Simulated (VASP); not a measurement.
# Ta (Im-3m) in VASP: notebook

The runs below take Ta through relaxation of cell and atoms, single point, with LDA, RPBE, r2SCAN.

Program: VASP 6.6.1. These are calculated values, not measurements. Logs are shortened: lines on timing, memory, paths and dates and some standing lists are left out, and cuts for length are marked.

### Step 1. The cell of the first run

Symmetry: Im-3m, No. 229, cubic system. The conventional cell has a = 3.303 Å, b = 3.303 Å, c = 3.303 Å, α = 90.00°, β = 90.00°, γ = 90.00°. Ta (site symmetry m-3m) has 14 Ta at 2.86 to 3.30 Å within 3.8 Å.

### Step 2. Relaxation of cell and atoms, LDA

Contents of INCAR:

```
SYSTEM = Ta
ALGO = Normal
EDIFF = 1E-7
EDIFFG = -0.03
ENCUT = 500
GGA = CA
GGA_COMPAT = .False.
IBRION = 2
ISIF = 3
ISMEAR = 0
LASPH = .True.
LCHARG = .False.
LREAL = .False.
LWAVE = .False.
NELM = 120
NELMIN = 4
NSW = 50
PREC = Accurate
SIGMA = 0.05
```

Contents of KPOINTS:

```
k-points
0
Gamma
  13 13 13
  0 0 0
```

Contents of POSCAR:

```
Ta
1.0
   -1.6512800000      1.6512800000      1.6512800000
    1.6512800000     -1.6512800000      1.6512800000
    1.6512800000      1.6512800000     -1.6512800000
Ta
1
Direct
    0.0000000000      0.0000000000      0.0000000000
```

Potentials or basis: VASP PAW LDA potentials, release 64 (Ta_pv).

The run is started by

```sh
cat potpaw_LDA.64/Ta_pv/POTCAR > POTCAR
mpirun -np 1 vasp_std > vasp.out
```

OUTCAR:

```text
SYSTEM = Ta
   EDIFF = 1E-7
   EDIFFG = -0.03
   ENCUT = 500
   GGA = CA
   IBRION = 2
   ISIF = 3
   ISMEAR = 0
   LASPH = .True.
   LREAL = .False.
   NELM = 120
   NELMIN = 4
   NSW = 50
   PREC = Accurate

 ion  position               nearest neighbor table
   1  0.000  0.000  0.000-

  LATTYP: Found a body centered cubic cell.
 ALAT       =     3.3025600000

  Lattice vectors:

 A1 = (  -1.6512800000,   1.6512800000,   1.6512800000)
 A2 = (   1.6512800000,  -1.6512800000,   1.6512800000)
 A3 = (   1.6512800000,   1.6512800000,  -1.6512800000)

Analysis of symmetry for initial positions (statically):
=====================================================================
 Subroutine PRICEL returns:
 Original cell was already a primitive cell.

 Routine SETGRP: Setting up the symmetry group for a
 body centered cubic supercell.

 Subroutine GETGRP returns: Found 48 space group operations
 (whereof 48 operations were pure point group operations)
 out of a pool of 48 trial point group operations.

The static configuration has the point symmetry O_h .

Analysis of symmetry for dynamics (positions and initial velocities):
=====================================================================
 Subroutine PRICEL returns:
 Original cell was already a primitive cell.

 Routine SETGRP: Setting up the symmetry group for a
 body centered cubic supercell.

 Subroutine GETGRP returns: Found 48 space group operations
 (whereof 48 operations were pure point group operations)
 out of a pool of 48 trial point group operations.

The dynamic configuration has the point symmetry O_h .

 Subroutine INISYM returns: Found 48 space group operations
 (whereof 48 operations are pure point group operations),
 and found     1 'primitive' translations

----------------------------------------------------------------------------------------

                                     Primitive cell

  volume of cell :      18.0104

  direct lattice vectors                    reciprocal lattice vectors
    -1.651280000  1.651280000  1.651280000     0.000000000  0.302795407  0.302795407
     1.651280000 -1.651280000  1.651280000     0.302795407  0.000000000  0.302795407
     1.651280000  1.651280000 -1.651280000     0.302795407  0.302795407  0.000000000

  length of vectors
     2.860100858  2.860100858  2.860100858     0.428217371  0.428217371  0.428217371

  position of ions in fractional coordinates (direct lattice)
     0.000000000  0.000000000  0.000000000

[... 92 lines left out ...]
   IALGO  =     38    algorithm
   IMIX   =      4    mixing-type and parameters
     AMIX     =   0.40;   BMIX     =  1.00
     AMIX_MAG =   1.60;   BMIX_MAG =  1.00
  volume/ion in A,a.u.               =      18.01       121.54
  Fermi-wavevector in a.u.,A,eV,Ry     =   1.388988  2.624806 26.249534  1.929286
  Thomas-Fermi vector in A             =   2.513061
   LORBIT       =      0    0 simple, 1 ext, 2 COOP (PROOUT), +10 PAW based schemes
   GGA     = CA    functional components
   LHFCALC =     F    Hartree Fock is set to
   AEXX    =    0.0000 exact exchange contribution
   IVDW    =     0    specifies the selected vdW correction
   LEPSILON=     F    determine dielectric tensor
   LRPA    =     F    only Hartree local field effects (RPA)
 conjugate gradient relaxation of ions
 non-spin polarized calculation
 Gauss-broadening in eV      SIGMA  =   0.05
  energy-cutoff  :      500.00
  volume of cell :       18.01
 maximum number of plane-waves:       472
 NGX is ok and might be reduce to    24

--------------------------------------- Ionic step        1  -------------------------------------------

 number of electron      11.0000002 magnetization

 Free energy of the ion-electron system (eV)
  ---------------------------------------------------
  ext. energy  EPLUGINS =         0.00000000
  ---------------------------------------------------
  free energy    TOTEN  =       -12.80493905 eV

  energy without entropy =      -12.80198127  energy(sigma->0) =      -12.80346016

------------------------ aborting loop because EDIFF is reached ----------------------------------------

  FORCE on cell =-STRESS in cart. coord.  units (eV):
  Direction    XX          YY          ZZ          XY          YZ          ZX
  --------------------------------------------------------------------------------------
  -------------------------------------------------------------------------------------
  Total       -0.8571823     -0.8571823     -0.8571823      0.0000000     -0.0000000      0.0000000
  in kB      -76.2538193    -76.2538193    -76.2538193      0.0000000     -0.0000000      0.0000000
  external PRESSURE =     -76.2538193 kB  Pullay stress =       0.0000000 kB
[... 57 lines left out ...]
--------------------------------------- Ionic step        3  -------------------------------------------

 number of electron      11.0000000 magnetization

 Free energy of the ion-electron system (eV)
  ---------------------------------------------------
  ext. energy  EPLUGINS =         0.00000000
  ---------------------------------------------------
  free energy    TOTEN  =       -12.82230801 eV

  energy without entropy =      -12.81898501  energy(sigma->0) =      -12.82064651

 E-fermi :   5.7026     XC(G=0): -12.9996

 val. band max:        5.7002581973   @ k =   0.3077   0.0769   0.0000
 cond. band min:       5.7349321196   @ k =  -0.3077   0.4615   0.1538
 fundamental gap:      0.0346739224
 Fermi energy:         5.7026187854

 k-point     1 :       0.0000    0.0000    0.0000
  band No.  band energies     occupation
      1     -27.0067      2.00000
      2     -27.0067      2.00000
      3     -27.0067      2.00000
      4      -2.2561      2.00000
      5       6.4034      0.00000
      6       6.4034      0.00000
      7       6.4034      0.00000
      8       9.8052      0.00000
      9       9.8052      0.00000
[... 265 lines left out ...]
 k-point    24 :       0.2308    0.0769    0.0769
  band No.  band energies     occupation
      1     -27.9866      2.00000
      2     -27.3059      2.00000
      3     -27.0835      2.00000
      4       1.3027      2.00000
      5       4.5056      2.00000
      6       5.0413      2.00000
      7       9.6167      0.00000
      8      10.2593      0.00000
      9      11.5399      0.00000

 [... further k-points ...]

------------------------ aborting loop because EDIFF is reached ----------------------------------------

  FORCE on cell =-STRESS in cart. coord.  units (eV):
  Direction    XX          YY          ZZ          XY          YZ          ZX
  --------------------------------------------------------------------------------------
  -------------------------------------------------------------------------------------
  Total       -0.0169921     -0.0169921     -0.0169921     -0.0000000      0.0000000     -0.0000000
  in kB       -1.5729877     -1.5729877     -1.5729877     -0.0000000      0.0000000     -0.0000000
  external PRESSURE =      -1.5729877 kB  Pullay stress =       0.0000000 kB
[... 16 lines left out ...]
  FREE ENERGIE OF THE ION-ELECTRON SYSTEM (eV)
  ---------------------------------------------------
  free  energy   TOTEN  =       -12.8223080118 eV

  energy  without entropy=      -12.8189850137  energy(sigma->0) =      -12.82064651

 reached required accuracy - stopping structural energy minimisation
```

CONTCAR:

```text
Ta
   1.00000000000000
    -1.6295113836844632    1.6295113836844632    1.6295113836844632
     1.6295113836844632   -1.6295113836844632    1.6295113836844632
     1.6295113836844632    1.6295113836844632   -1.6295113836844632
  Ta
     1
Direct
     0.0000000000000000    0.0000000000000000    0.0000000000000000

  0.00000000E+00  0.00000000E+00  0.00000000E+00
```

Run time: 16 s. Hardware: 1 thread of Intel Xeon 8481C, shared host; peak memory 0.14 GiB.

Results:

```
Free energy                           : -12.8223 eV
Relaxed volume                        : 17.31 Å³/atom
Relaxed cell                          : a = 2.822 Å, b = 2.822 Å, c = 2.822 Å, α = 109.47°, β = 109.47°, γ = 109.47°
Space group after relaxing (to 0.1 Å) : Im-3m (No. 229)
Energy gained by relaxing             : 17.4 meV/atom
Ionic steps                           : 3
Pressure after relaxing               : -0.2 GPa
Band gap on the k mesh                : zero (an odd number of electrons rules out a gap without spin polarisation)
```

Step by step:
| step | energy change (eV) | largest force (eV/Å) | pressure (GPa) | volume (Å³) |
| --- | --- | --- | --- | --- |
| 1 | 0.0000 | 0.0000 | -7.63 | 18.01 |
| 2 | 0.0678 | 0.0000 | 20.85 | 15.87 |
| 3 | -0.0174 | 0.0000 | -0.16 | 17.31 |

Final structure:
```
Ta
1.0
    -1.62951    1.62951    1.62951
     1.62951   -1.62951    1.62951
     1.62951    1.62951   -1.62951
Ta
1
Direct
  0.00000 0.00000 0.00000
```

Levels at points of the mesh, in eV from the Fermi level:
```
           k point  band 3  band 4  band 5  band 6  band 7  band 8  band 9
(0.00, 0.00, 0.00)  -32.71   -7.96    0.70    0.70    0.70    4.10    4.10
```

Caveat: spin-orbit coupling is left out, which moves the levels of the heavy elements. LDA usually gives volumes a few per cent too small.

### Step 3. Single point, RPBE

This run uses another cell than the first one, of 18.65 Å³/atom.

Contents of INCAR:

```
SYSTEM = Ta
ALGO = Normal
EDIFF = 1E-6
ENCUT = 500
GGA = RP
GGA_COMPAT = .False.
ISIF = 2
ISMEAR = 0
LASPH = .True.
LCHARG = .False.
LREAL = .False.
LWAVE = .False.
NBANDS = 12
NELM = 120
PREC = Accurate
SIGMA = 0.05
```

KPOINTS is that of step 2.

Contents of POSCAR:

```
Ta
1.0
   -1.6705366711      1.6705366711      1.6705366711
    1.6705366711     -1.6705366711      1.6705366711
    1.6705366711      1.6705366711     -1.6705366711
Ta
1
Direct
    0.0000000000      0.0000000000      0.0000000000
```

Potentials or basis: VASP PAW PBE potentials, release 64 (Ta_pv).

The run is started by

```sh
cat potpaw_PBE.64/Ta_pv/POTCAR > POTCAR
mpirun -np 1 vasp_std > vasp.out
```

OUTCAR:

```text
SYSTEM = Ta
   EDIFF = 1E-6
   ENCUT = 500
   GGA = RP
   ISIF = 2
   ISMEAR = 0
   LASPH = .True.
   LREAL = .False.
   NELM = 120
   PREC = Accurate

 ion  position               nearest neighbor table
   1  0.000  0.000  0.000-

  LATTYP: Found a body centered cubic cell.
 ALAT       =     3.3410733422

  Lattice vectors:

 A1 = (  -1.6705366711,   1.6705366711,   1.6705366711)
 A2 = (   1.6705366711,  -1.6705366711,   1.6705366711)
 A3 = (   1.6705366711,   1.6705366711,  -1.6705366711)

Analysis of symmetry for initial positions (statically):
=====================================================================
 Subroutine PRICEL returns:
 Original cell was already a primitive cell.

 Routine SETGRP: Setting up the symmetry group for a
 body centered cubic supercell.

 Subroutine GETGRP returns: Found 48 space group operations
 (whereof 48 operations were pure point group operations)
 out of a pool of 48 trial point group operations.

The static configuration has the point symmetry O_h .

[... 166 lines left out ...]
 k-point     1 :       0.0000    0.0000    0.0000
  band No.  band energies     occupation
      1     -27.9493      2.00000
      2     -27.9493      2.00000
      3     -27.9493      2.00000
      4      -2.4821      2.00000
      5       6.0458      0.00000
      6       6.0458      0.00000
      7       6.0458      0.00000
      8       9.2027      0.00000
      9       9.2027      0.00000
     10      20.1092      0.00000
     11      20.1092      0.00000
     12      20.1092      0.00000
[... 331 lines left out ...]
 k-point    24 :       0.2308    0.0769    0.0769
  band No.  band energies     occupation
      1     -28.6952      2.00000
      2     -28.1781      2.00000
      3     -28.0059      2.00000
      4       0.9072      2.00000
      5       4.2864      2.00000
      6       4.6541      2.00000
      7       9.0057      0.00000
      8       9.6017      0.00000
      9      10.6450      0.00000
     10      19.6403      0.00000
     11      19.7025      0.00000
     12      19.9446      0.00000

 [... further k-points ...]

------------------------ aborting loop because EDIFF is reached ----------------------------------------

  FORCE on cell =-STRESS in cart. coord.  units (eV):
  Direction    XX          YY          ZZ          XY          YZ          ZX
  --------------------------------------------------------------------------------------
  -------------------------------------------------------------------------------------
  Total        0.0053588      0.0053588      0.0053588      0.0000000      0.0000000     -0.0000000
  in kB        0.4604149      0.4604149      0.4604149      0.0000000      0.0000000     -0.0000000
  external PRESSURE =       0.4604149 kB  Pullay stress =       0.0000000 kB

 VOLUME and BASIS-vectors are now :
 -----------------------------------------------------------------------------
  energy-cutoff  :      500.00
  volume of cell :       18.65
      direct lattice vectors                 reciprocal lattice vectors
    -1.670536671  1.670536671  1.670536671     0.000000000  0.299305013  0.299305013
     1.670536671 -1.670536671  1.670536671     0.299305013  0.000000000  0.299305013
     1.670536671  1.670536671 -1.670536671     0.299305013  0.299305013  0.000000000

 POSITION                                       TOTAL-FORCE (eV/Angst)
 -----------------------------------------------------------------------------------
      0.00000      0.00000      0.00000        -0.000000      0.000000      0.000000
 -----------------------------------------------------------------------------------
    total drift:                                0.000000      0.000000     -0.000000

  FREE ENERGIE OF THE ION-ELECTRON SYSTEM (eV)
  ---------------------------------------------------
  free  energy   TOTEN  =       -11.3165701053 eV

  energy  without entropy=      -11.3153917343  energy(sigma->0) =      -11.31598092
```

OSZICAR:

```text
N       E                     dE             d eps       ncg     rms          rms(c)
DAV:   1     0.592647989199E+02    0.59265E+02   -0.59543E+03  2036   0.844E+02
DAV:   2    -0.107532502350E+02   -0.70018E+02   -0.68304E+02  2232   0.239E+02
DAV:   3    -0.117715331401E+02   -0.10183E+01   -0.10108E+01  2392   0.270E+01
DAV:   4    -0.117745209473E+02   -0.29878E-02   -0.29875E-02  2260   0.159E+00
DAV:   5    -0.117745324743E+02   -0.11527E-04   -0.11526E-04  2428   0.930E-02    0.125E+01
DAV:   6    -0.114214007529E+02    0.35313E+00   -0.29390E-01  2360   0.593E+00    0.603E+00
DAV:   7    -0.113165795301E+02    0.10482E+00   -0.26350E-01  2336   0.521E+00    0.399E-01
DAV:   8    -0.113165655417E+02    0.13988E-04   -0.10136E-02  2268   0.694E-01    0.715E-02
DAV:   9    -0.113165798795E+02   -0.14338E-04   -0.56188E-05  2352   0.771E-02    0.287E-02
DAV:  10    -0.113165701685E+02    0.97110E-05   -0.41573E-06  2260   0.233E-02    0.385E-03
DAV:  11    -0.113165701053E+02    0.63241E-07   -0.27827E-07  1284   0.583E-03
   1 F= -.11316570E+02 E0= -.11315981E+02  d E =-.117837E-02
```

stdout:

```text
POSCAR found type information on POSCAR Ta
 POSCAR found :  1 types and       1 ions
 scaLAPACK will be used
 -----------------------------------------------------------------------------
|                                                                             |
|                                                                             |
|     You enforced a specific xc type in the INCAR file but a different       |
|     I HOPE YOU KNOW WHAT YOU ARE DOING!                                     |
|                                                                             |
 -----------------------------------------------------------------------------

 LDA part: xc-table for (Slater+PW92), standard interpolation
 POSCAR, INCAR and KPOINTS ok, starting setup
 FFT: planning ... GRIDC
 FFT: planning ... GRID_SOFT
 FFT: planning ... GRID
 WAVECAR not read
 entering main loop
```

Wall time 9.1 s (1 thread of Intel Xeon 8481C, shared host); peak memory 0.15 GiB.

Results:

* Free energy: -11.3166 eV
* Pressure: 0.0 GPa
* Band gap on the k mesh: zero (an odd number of electrons rules out a gap without spin polarisation)

Levels at points of the mesh, in eV from the Fermi level:
| k point | band 2 | band 3 | band 4 | band 5 | band 6 | band 7 | band 8 | band 9 |
| --- | --- | --- | --- | --- | --- | --- | --- | --- |
| (0.00, 0.00, 0.00) | -33.23 | -33.23 | -7.76 | 0.76 | 0.76 | 0.76 | 3.92 | 3.92 |

Caveat: the PAW data sets were made with another functional, which shifts forces and pressure a little; spin-orbit coupling is left out, which moves the levels of the heavy elements.

### Step 4. Relaxation of cell and atoms, r2SCAN

Contents of POSCAR:

```
Ta
1.0
   -1.6512800000      1.6512800000      1.6512800000
    1.6512800000     -1.6512800000      1.6512800000
    1.6512800000      1.6512800000     -1.6512800000
Ta
1
Direct
    0.0000000000      0.0000000000      0.0000000000
```

Contents of INCAR.step1:

```
PREC = Accurate
ENCUT = 550
ISMEAR = 0
SIGMA = 0.05
LREAL = F
LASPH = T
NELM = 120
GGA = PE
ALGO = Normal
EDIFF = 1E-5
LWAVE = T
LCHARG = F
GGA_COMPAT = F
IBRION = 2
ISIF = 3
EDIFFG = -0.005
NELMIN = 4
NSW = 100
```

Contents of INCAR.step2:

```
PREC = Accurate
ENCUT = 550
EDIFF = 1E-7
ISMEAR = 0
SIGMA = 0.05
LREAL = F
LASPH = T
NELM = 120
ALGO = Normal
ISIF = 3
LWAVE = F
LCHARG = F
METAGGA = R2SCAN
LMIXTAU = T
IBRION = 2
NSW = 50
EDIFFG = -0.03
ISTART = 1
GGA_COMPAT = F
NELMIN = 4
```

Contents of KPOINTS:

```
Automatic mesh
0
Gamma
  13 13 13
```

The run is started by

```sh
cat potpaw_PBE.64/Ta_pv/POTCAR > POTCAR
cp INCAR.step1 INCAR
mpirun -np 1 vasp_std > vasp.out
cp INCAR.step2 INCAR
mpirun -np 1 vasp_std > vasp.out
```

It took 2.2 min on 1 thread of Intel Xeon 8481C, shared host; peak memory 0.16 GiB.

Results (log left out):

| Quantity | Value |
| --- | --- |
| Free energy | -48.5827 eV |
| Relaxed volume | 18.13 Å³/atom |
| Relaxed cell | a = 2.866 Å, b = 2.866 Å, c = 2.866 Å, α = 109.47°, β = 109.47°, γ = 109.47° |
| Space group after relaxing (to 0.1 Å) | Im-3m (No. 229) |
| Energy gained by relaxing | 0.5 meV/atom |
| Ionic steps | 3 |
| Pressure after relaxing | 0.0 GPa |
| Band gap on the k mesh | zero (an odd number of electrons rules out a gap without spin polarisation) |

The path:
```csv
step,energy change (eV),largest force (eV/Å),pressure (GPa),volume (Å³)
1,0.0000,0.0000,1.46,18.01
2,0.0029,0.0000,-3.49,18.44
3,-0.0005,0.0000,0.00,18.13
```

Final structure:
```xyz
1
Lattice="-1.6549 1.6549 1.6549 1.6549 -1.6549 1.6549 1.6549 1.6549 -1.6549" Properties=species:S:1:pos:R:3 pbc="T T T"
Ta    0.0000    0.0000    0.0000
```

Levels at points of the mesh, in eV from the Fermi level:
```
           k point  band 3  band 4  band 5  band 6  band 7  band 8
(0.00, 0.00, 0.00)  -34.23   -8.29    0.86    0.86    0.86    4.33
```

Caveat: the PAW data sets were made with another functional, which shifts forces and pressure a little; spin-orbit coupling is left out, which moves the levels of the heavy elements.

### Step 5. Summary

```tsv
task	level	potentials or basis	cell	cutoff (eV)	gap on the mesh (eV)	pressure (GPa)	relaxed volume (Å³/atom)
relaxation of cell and atoms	LDA	VASP PAW LDA potentials, release 64 (Ta_pv)	relaxed from a = 2.860 Å, angles 109.5°, 1 atom	500	none	-0.2	17.31
single point	RPBE	VASP PAW PBE potentials, release 64 (Ta_pv)	a = 2.893 Å, angles 109.5°, 1 atom	500	none	0.0	-
relaxation of cell and atoms	r2SCAN	VASP PAW PBE potentials, release 64 (Ta_pv)	relaxed from a = 2.860 Å, angles 109.5°, 1 atom	550	none	0.0	18.13
```

Alike in all rows: no spin polarisation; k mesh 13 × 13 × 13; smearing gaussian 0.05 eV.

Caveats: spin-orbit coupling is left out, which moves the levels of the heavy elements; the PAW data sets were made with another functional, which shifts forces and pressure a little (at least some runs).

Total energies depend on the potentials used, so only differences within one code and one set of settings carry meaning.

The gap in the log of VASP goes by the Fermi energy; the results here count the filled bands.